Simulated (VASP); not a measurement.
Crystal: TiB.

```
Ti B
1.0
     0.00000    1.96500    1.96500
     1.96500    0.00000    1.96500
     1.96500    1.96500    0.00000
Ti B
1 1
Cartesian
  0.0000 0.0000 0.0000
  1.9650 1.9650 1.9650
```

* Program: VASP 6.6.1
* Task: relaxation of cell and atoms
* Functional: PBEsol
* Potentials or basis: VASP PAW PBE potentials, release 64 (Ti_sv, B)
* Cutoff: 500 eV
* k mesh: 11 × 11 × 11
* Occupations: fermi-dirac, width 0.05 eV
* Spin: no spin polarisation

At the start: pressure 156.0 GPa; volume 7.59 Å³/atom.

**Question.** How do energy, volume and symmetry change on relaxing?

**Answer.** Over 5 steps the energy falls by 1312.9 meV/atom and the volume is 11.28 Å³/atom (+48.7 %); space group Fm-3m (No. 225, to 0.1 Å) before and after.

Step by step:
```tsv
step	energy change (eV)	largest force (eV/Å)	pressure (GPa)	volume (Å³)
1	0.0000	0.0000	156.02	15.17
2	-0.0926	0.0000	-35.11	37.87
3	-2.6069	0.0000	-6.63	23.46
4	-2.6235	0.0000	-2.43	22.88
5	-2.6259	0.0000	0.05	22.57
```

Final structure:
```yaml
crystal:
  lattice:
    - [0.00000, 2.24290, 2.24290]
    - [2.24290, 0.00000, 2.24290]
    - [2.24290, 2.24290, 0.00000]
  atoms:
    - { symbol: Ti, position: [0.00000, 0.00000, 0.00000] }
    - { symbol: B, position: [0.50000, 0.50000, 0.50000] }
```

Caveat: the volume moved by over 15 % at a fixed basis, so the end points are rough; the PAW data sets were made with another functional, which shifts forces and pressure a little; an odd number of electrons without spin polarisation forces a metal; a magnetic or distorted state may lie lower.

Time and hardware: the PBEsol cell relaxation behind this (2 atoms in its input) needed 76 s of wall time on one MPI rank of Intel Xeon (Emerald Rapids). Command: `mpirun -np 1 vasp_std > vasp.out`. The host was shared, so the time is rough.
